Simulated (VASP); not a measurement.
Write the native input for VASP 6.6.1 that does the following.

* Task: single point
* Functional: HSE06
* Dispersion: D3(BJ)
* Potentials or basis: VASP PAW PBE potentials, release 64 (Si, F)
* Cutoff: 520 eV
* k mesh: 6 × 6 × 1
* Occupations: gaussian, width 0.02 eV
* Spin: no spin polarisation
* Dipole correction: yes
* Grid for exact exchange (PRECFOCK): Normal
* Further INCAR settings: ALGO = Normal; EDIFF = 1e-06; NBANDS = 19
* Share of exact exchange: 0.25
* Screening parameter: 0.2079 1/Å

SiF, a slab with vacuum:

```
CELL_PARAMETERS angstrom
3.93929 0.00000 0.00000
-1.96965 3.41153 0.00000
0.00000 0.00000 32.00000
ATOMIC_POSITIONS crystal
Si 0.33333 0.66667 0.51106
Si 0.66667 0.33333 0.48894
F 0.33333 0.66667 0.56189
F 0.66667 0.33333 0.43811
```

One way to write it, as run:

POSCAR

```
SiF
1.0
    3.9392922208      0.0000000000      0.0000000000
   -1.9696461104      3.4115271361      0.0000000000
    0.0000000000      0.0000000000     32.0000000000
Si F
2 2
Direct
    0.3333333333      0.6666666667      0.5110596726
    0.6666666667      0.3333333333      0.4889403274
    0.3333333333      0.6666666667      0.5618909131
    0.6666666667      0.3333333333      0.4381090869
```

INCAR.step1

```
ALGO = Normal
DIPOL = 0.5 0.5 0.500
EDIFF = 1E-5
ENCUT = 520
GGA = PE
GGA_COMPAT = F
IDIPOL = 3
ISIF = 2
ISMEAR = 0
LASPH = T
LCHARG = F
LDIPOL = T
LREAL = F
LWAVE = T
NBANDS = 19
NELM = 120
NELMDL = -8
PREC = Accurate
SIGMA = 0.02
```

INCAR.step2

```
ALGO = Normal
DIPOL = 0.5 0.5 0.500
EDIFF = 1E-6
ENCUT = 520
GGA = PE
GGA_COMPAT = F
HFSCREEN = 0.2079
IDIPOL = 3
ISIF = 2
ISMEAR = 0
ISTART = 1
IVDW = 12
LASPH = T
LCHARG = F
LDIPOL = T
LHFCALC = T
LREAL = F
LWAVE = F
NBANDS = 19
NELM = 120
PREC = Accurate
PRECFOCK = Normal
SIGMA = 0.02
VDW_A1 = 0.383
VDW_A2 = 5.685
VDW_S6 = 1.0
VDW_S8 = 2.31
```

KPOINTS

```
k-points
0
Gamma
  6 6 1
```

Potentials or basis: VASP PAW PBE potentials, release 64 (Si, F).

The run is started by

```bash
$ cat potpaw_PBE.64/Si/POTCAR potpaw_PBE.64/F/POTCAR > POTCAR
$ cp INCAR.step1 INCAR
$ mpirun -np 1 vasp_std > vasp.out
$ cp INCAR.step2 INCAR
$ mpirun -np 1 vasp_std > vasp.out
```

It gave:

- Largest force: 0.444 eV/Å
- Band gap on the k mesh: 1.56 eV
- Dispersion energy per atom: -0.098 eV

Caveat: the PAW data sets were made with another functional, which shifts forces and pressure a little.

Wall time 97 min on 1 thread of Intel Xeon 8259CL, on a shared host, peak memory 0.71 GiB.
